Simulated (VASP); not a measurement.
Be, 1 atom in the cell. Symmetry: Pm-3m, No. 221, cubic system. The conventional cell has a = 2.144 Å, b = 2.144 Å, c = 2.144 Å, α = 90.00°, β = 90.00°, γ = 90.00°. Within 2.8 Å of Be (site symmetry m-3m) lie 6 Be at 2.14 Å.  This cell differs from its parent crystal: functional r2scan, volume scaled by 0.96.

| Quantity | Value |
| --- | --- |
| Program | VASP 6.6.1 |
| Task | single point |
| Functional | r2SCAN |
| Potentials or basis | VASP PAW PBE potentials, release 64 (Be) |
| Cutoff | 660 eV |
| k mesh | 15 × 15 × 15 |
| Occupations | fermi-dirac, width 0.05 eV |
| Spin | no spin polarisation |
| Dipole correction | no |
| Further INCAR settings | ALGO = Normal; EDIFF = 1e-06; NBANDS = 7 |

Potentials or basis: VASP PAW PBE potentials, release 64 (Be).

The run is started by

```console
$ cat potpaw_PBE.64/Be/POTCAR > POTCAR
$ cp INCAR.step1 INCAR
$ mpirun -np 1 vasp_std > vasp.out
$ cp INCAR.step2 INCAR
$ mpirun -np 1 vasp_std > vasp.out
```

Hardware: 1 thread of Intel(R) Xeon(R) Platinum 8259CL CPU @ 2.50GHz (Skylake/Cascade Lake), on a shared host.

Question: Estimate the wall time of this run.

Answer: It took 27 s on 1 thread of Intel(R) Xeon(R) Platinum 8259CL CPU @ 2.50GHz (Skylake/Cascade Lake), with other jobs on the host, peak memory 0.12 GiB. Counts: k points 120.
